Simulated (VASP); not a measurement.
# W in VASP: further runs, part 3 of 3

VASP 6.6.1.

## (6) Electric field gradients, PBE (z stretched by -1.5 % at fixed volume)

File INCAR:

```
SYSTEM = W
  PREC = Accurate
  ENCUT = 520
  EDIFF = 1E-8
  ISMEAR = -1
  SIGMA = 0.05
  LREAL = .False.
  LASPH = .True.
  NELM = 100
  ALGO = Normal
  ISIF = 2
  LWAVE = .False.
  LCHARG = .False.
  GGA = PE
  LEFG = .True.
  NBANDS = 13
```

File KPOINTS:

```
regular mesh
0
Gamma
  16 16 16
  0 0 0
```

File POSCAR:

```
W
1.0
    0.0000000000      2.0335476534      1.9879648432
    2.0335476534      0.0000000000      1.9879648432
    2.0335476534      2.0335476534      0.0000000000
W
1
Direct
    0.0000000000      0.0000000000      0.0000000000
```

Potentials or basis: VASP PAW PBE potentials, release 64 (W_sv).

Started as:

```
> cat potpaw_PBE.64/W_sv/POTCAR > POTCAR
> mpirun -np 1 vasp_std > vasp.out
```

OUTCAR:

```text
SYSTEM = W
   PREC = Accurate
   ENCUT = 520
   EDIFF = 1E-8
   ISMEAR = -1
   LREAL = .False.
   LASPH = .True.
   NELM = 100
   ISIF = 2
   GGA = PE

 ion  position               nearest neighbor table
   1  0.000  0.000  0.000-

  LATTYP: Found a body centered tetragonal cell.
 ALAT       =     2.8758706712
 C/A-ratio  =     1.3825133815

  Lattice vectors:

 A1 = (   0.0000000000,  -2.0335476534,  -1.9879648432)
 A2 = (   0.0000000000,   2.0335476534,  -1.9879648432)
 A3 = (   2.0335476534,   0.0000000000,   1.9879648432)

Analysis of symmetry for initial positions (statically):
=====================================================================
 Subroutine PRICEL returns:
 Original cell was already a primitive cell.

 Routine SETGRP: Setting up the symmetry group for a
 body centered tetragonal supercell.

 Subroutine GETGRP returns: Found 16 space group operations
 (whereof 16 operations were pure point group operations)
 out of a pool of 16 trial point group operations.

The static configuration has the point symmetry D_4h.

Analysis of symmetry for dynamics (positions and initial velocities):
=====================================================================
 Subroutine PRICEL returns:
 Original cell was already a primitive cell.

 Routine SETGRP: Setting up the symmetry group for a
 body centered tetragonal supercell.

 Subroutine GETGRP returns: Found 16 space group operations
 (whereof 16 operations were pure point group operations)
 out of a pool of 16 trial point group operations.

The dynamic configuration has the point symmetry D_4h.
[... 162 lines left out ...]
      9      12.8034      0.00000
     10      13.2386      0.00000
     11      23.2560      0.00000
     12      28.2083      0.00000
     13      28.2083      0.00000
[... 354 lines left out ...]
  band No.  band energies     occupation
      1     -63.2020      2.00000
      2     -26.9572      2.00000
      3     -26.8669      2.00000
      4     -26.8609      2.00000
      5       1.9250      2.00000
      6       9.4909      2.00000
      7      10.0091      1.99987
      8      10.3322      1.91924
      9      12.4704      0.00000
     10      13.2048      0.00000
     11      24.1296      0.00000
     12      27.0036      0.00000
     13      29.2646      0.00000

 [... further k-points ...]

------------------------ aborting loop because EDIFF is reached ----------------------------------------

  FORCE on cell =-STRESS in cart. coord.  units (eV):
  Direction    XX          YY          ZZ          XY          YZ          ZX
  --------------------------------------------------------------------------------------
  -------------------------------------------------------------------------------------
  Total        0.3194233      0.3194233     -0.4760003      0.0000000      0.0000000      0.0000000
  in kB       31.1264674     31.1264674    -46.3842376      0.0000000      0.0000000      0.0000000
  external PRESSURE =       5.2895657 kB  Pullay stress =       0.0000000 kB

 VOLUME and BASIS-vectors are now :
 -----------------------------------------------------------------------------
  energy-cutoff  :      520.00
  volume of cell :       16.44
      direct lattice vectors                 reciprocal lattice vectors
     0.000000000  2.033547653  1.987964843    -0.245875723  0.245875723  0.251513502
     2.033547653  0.000000000  1.987964843     0.245875723 -0.245875723  0.251513502
     2.033547653  2.033547653  0.000000000     0.245875723  0.245875723 -0.251513502

 POSITION                                       TOTAL-FORCE (eV/Angst)
 -----------------------------------------------------------------------------------
      0.00000      0.00000      0.00000        -0.000000     -0.000000      0.000000
 -----------------------------------------------------------------------------------
    total drift:                                0.000000      0.000000     -0.000000

  FREE ENERGIE OF THE ION-ELECTRON SYSTEM (eV)
  ---------------------------------------------------
  free  energy   TOTEN  =       -12.4813881622 eV

  energy  without entropy=      -12.4713896608  energy(sigma->0) =      -12.47638891

 Electric field gradients (V/A^2)
---------------------------------------------------------------------
 ion       V_xx      V_yy      V_zz      V_xy      V_xz      V_yz
---------------------------------------------------------------------
   1     -11.252   -11.252    22.503     0.000    -0.000    -0.000
---------------------------------------------------------------------

 Electric field gradients after diagonalization (V/A^2)
 (convention: |V_zz| > |V_xx| > |V_yy|)
----------------------------------------------------------------------
 ion       V_xx      V_yy      V_zz     asymmetry (V_yy - V_xx)/ V_zz
----------------------------------------------------------------------
   1     -11.252   -11.252    22.503       0.000
----------------------------------------------------------------------

           NMR quadrupolar parameters

 Cq : quadrupolar parameter    Cq=e*Q*V_zz/h
 eta: asymmetry parameters     (V_yy - V_xx)/ V_zz
 Q  : nuclear electric quadrupole moment in mb (millibarn)
----------------------------------------------------------------------
 ion       Cq(MHz)       eta       Q (mb)
----------------------------------------------------------------------
   1       0.054       0.000       1.000
----------------------------------------------------------------------
```

OSZICAR:

```text
N       E                     dE             d eps       ncg     rms          rms(c)
DAV:   1     0.846779847805E+02    0.84678E+02   -0.74929E+03  9111   0.122E+03
DAV:   2    -0.114239729376E+02   -0.96102E+02   -0.92571E+02 10129   0.316E+02
DAV:   3    -0.130969205119E+02   -0.16729E+01   -0.16631E+01 10054   0.402E+01
DAV:   4    -0.131043056722E+02   -0.73852E-02   -0.73848E-02 10099   0.295E+00
DAV:   5    -0.131043710564E+02   -0.65384E-04   -0.65384E-04 10214   0.262E-01    0.189E+01
DAV:   6    -0.126071788833E+02    0.49719E+00   -0.42889E-01  9714   0.867E+00    0.735E+00
DAV:   7    -0.124856103750E+02    0.12157E+00   -0.20387E-01 10199   0.562E+00    0.549E-01
DAV:   8    -0.124813973813E+02    0.42130E-02   -0.39362E-03  9224   0.807E-01    0.621E-02
DAV:   9    -0.124813885354E+02    0.88459E-05   -0.78721E-05 10919   0.103E-01    0.424E-02
DAV:  10    -0.124813875711E+02    0.96430E-06   -0.10334E-05  9739   0.424E-02    0.674E-03
DAV:  11    -0.124813883097E+02   -0.73859E-06   -0.16221E-07  9434   0.498E-03    0.498E-04
DAV:  12    -0.124813881567E+02    0.15293E-06   -0.53306E-09  7487   0.880E-04    0.441E-05
DAV:  13    -0.124813881622E+02   -0.54597E-08   -0.37422E-10  5032   0.276E-04
   1 F= -.12481388E+02 E0= -.12476389E+02  d E =-.999850E-02
```

It took 68 s on 1 thread of Intel Xeon 8259CL, shared host; peak memory 0.2 GiB.

Results:

```
Free energy                             : -12.4814 eV
Pressure                                : 0.5 GPa
Band gap on the k mesh                  : zero (bands 7 and 8 overlap by 3.85 eV)
Largest electric field gradient by atom : W +22.5 V/Å²
```

Stress tensor (GPa, compression positive):
```
 3.11  0.00  0.00
 0.00  3.11  0.00
 0.00  0.00 -4.64
```

Electric field gradients, principal values (V/Å²):
| atom | least | middle | greatest (by size) |
| --- | --- | --- | --- |
| 1 W | -11.252 | -11.252 | 22.503 |

Caveat: without QUAD_EFG the Cq values of the log hold for a quadrupole moment of 1 mb, not for the nuclei; spin-orbit coupling is left out, which moves the levels of the heavy elements.

## (7) Electric field gradients, PBE (z stretched by -1.5 % at fixed volume)

File INCAR:

```
ALGO = Normal
EDIFF = 1E-8
ENCUT = 520
GGA = PE
ISIF = 2
ISMEAR = -1
LASPH = True
LCHARG = False
LEFG = True
LREAL = False
LWAVE = False
NBANDS = 13
NELM = 100
PREC = Accurate
SIGMA = 0.05
```

File KPOINTS:

```
k-points
0
Gamma
  16 16 16
```

POSCAR is that of step 6.

Potentials or basis: VASP PAW PBE potentials, release 64 (W_sv).

Started as:

```
> cat potpaw_PBE.64/W_sv/POTCAR > POTCAR
> mpirun -np 1 vasp_std > vasp.out
```

OUTCAR:

```text
EDIFF = 1E-8
   ENCUT = 520
   GGA = PE
   ISIF = 2
   ISMEAR = -1
   LASPH = True
   LREAL = False
   NELM = 100
   PREC = Accurate

 ion  position               nearest neighbor table
   1  0.000  0.000  0.000-

  LATTYP: Found a body centered tetragonal cell.
 ALAT       =     2.8758706712
 C/A-ratio  =     1.3825133815

  Lattice vectors:

[... 591 lines left out ...]
 -----------------------------------------------------------------------------------
    total drift:                                0.000000      0.000000     -0.000000

  FREE ENERGIE OF THE ION-ELECTRON SYSTEM (eV)
  ---------------------------------------------------
  free  energy   TOTEN  =       -12.4813881622 eV

  energy  without entropy=      -12.4713896608  energy(sigma->0) =      -12.47638891

 Electric field gradients (V/A^2)
---------------------------------------------------------------------
 ion       V_xx      V_yy      V_zz      V_xy      V_xz      V_yz
---------------------------------------------------------------------
   1     -11.252   -11.252    22.503     0.000    -0.000    -0.000
---------------------------------------------------------------------

 Electric field gradients after diagonalization (V/A^2)
 (convention: |V_zz| > |V_xx| > |V_yy|)
----------------------------------------------------------------------
 ion       V_xx      V_yy      V_zz     asymmetry (V_yy - V_xx)/ V_zz
----------------------------------------------------------------------
   1     -11.252   -11.252    22.503       0.000
----------------------------------------------------------------------

           NMR quadrupolar parameters

 Cq : quadrupolar parameter    Cq=e*Q*V_zz/h
 eta: asymmetry parameters     (V_yy - V_xx)/ V_zz
 Q  : nuclear electric quadrupole moment in mb (millibarn)
----------------------------------------------------------------------
 ion       Cq(MHz)       eta       Q (mb)
----------------------------------------------------------------------
   1       0.054       0.000       1.000
----------------------------------------------------------------------
```

OSZICAR:

```text
N       E                     dE             d eps       ncg     rms          rms(c)
DAV:   1     0.846779847805E+02    0.84678E+02   -0.74929E+03  9111   0.122E+03
DAV:   2    -0.114239729376E+02   -0.96102E+02   -0.92571E+02 10129   0.316E+02
DAV:   3    -0.130969205119E+02   -0.16729E+01   -0.16631E+01 10054   0.402E+01
DAV:   4    -0.131043056722E+02   -0.73852E-02   -0.73848E-02 10099   0.295E+00
DAV:   5    -0.131043710564E+02   -0.65384E-04   -0.65384E-04 10214   0.262E-01    0.189E+01
DAV:   6    -0.126071788833E+02    0.49719E+00   -0.42889E-01  9714   0.867E+00    0.735E+00
DAV:   7    -0.124856103750E+02    0.12157E+00   -0.20387E-01 10199   0.562E+00    0.549E-01
DAV:   8    -0.124813973813E+02    0.42130E-02   -0.39362E-03  9224   0.807E-01    0.621E-02
DAV:   9    -0.124813885354E+02    0.88459E-05   -0.78721E-05 10919   0.103E-01    0.424E-02
DAV:  10    -0.124813875711E+02    0.96430E-06   -0.10334E-05  9739   0.424E-02    0.674E-03
DAV:  11    -0.124813883097E+02   -0.73859E-06   -0.16221E-07  9434   0.498E-03    0.498E-04
DAV:  12    -0.124813881567E+02    0.15293E-06   -0.53306E-09  7487   0.880E-04    0.441E-05
DAV:  13    -0.124813881622E+02   -0.54597E-08   -0.37422E-10  5032   0.276E-04
   1 F= -.12481388E+02 E0= -.12476389E+02  d E =-.999850E-02
```

stdout:

```text
POSCAR found type information on POSCAR W
 POSCAR found :  1 types and       1 ions
 scaLAPACK will be used
 LDA part: xc-table for (Slater+PW92), standard interpolation
 POSCAR, INCAR and KPOINTS ok, starting setup
 FFT: planning ... GRIDC
 FFT: planning ... GRID_SOFT
 FFT: planning ... GRID
 WAVECAR not read
 entering main loop
ion   1
```

It took 71 s on 1 thread of Intel Xeon 8259CL, shared host; peak memory 0.2 GiB.

What came out:

```
Free energy                             : -12.4814 eV
Pressure                                : 0.5 GPa
Band gap on the k mesh                  : zero (bands 7 and 8 overlap by 3.85 eV)
Largest electric field gradient by atom : W +22.5 V/Å²
```

Electric field gradients, principal values (V/Å²):
| atom | least | middle | greatest (by size) |
| --- | --- | --- | --- |
| 1 W | -11.252 | -11.252 | 22.503 |

Caveat: without QUAD_EFG the Cq values of the log hold for a quadrupole moment of 1 mb, not for the nuclei; spin-orbit coupling is left out, which moves the levels of the heavy elements.

## (8) Overview

| cell | k mesh | gap on the mesh (eV) | pressure (GPa) |
| --- | --- | --- | --- |
| a = 2.854 Å, angles 60.0°, 1 atom | 5 × 5 × 5 | none | -0.1 |
| a = 2.854 Å, angles 60.0°, 1 atom | 8 × 8 × 8 | none | 1.1 |
| a = 2.854 Å, angles 60.0°, 1 atom | 12 × 12 × 12 | none | 0.1 |
| a = 2.854 Å, angles 60.0°, 1 atom | 22 × 22 × 22 | none | 0.4 |
| a = 2.844, b = 2.844, c = 2.876 Å, angles 59.6, 59.6, 60.7°, 1 atom | 16 × 16 × 16 | none | 0.5 |

Alike in all rows: task electric field gradients; level PBE; potentials or basis VASP PAW PBE potentials, release 64 (W_sv); no spin polarisation; cutoff (eV) 520; smearing fermi-dirac 0.05 eV.

Caveats: some runs use coarse meshes; spin-orbit coupling is left out, which moves the levels of the heavy elements.

Absolute energies hang on the potentials; compare differences alone.
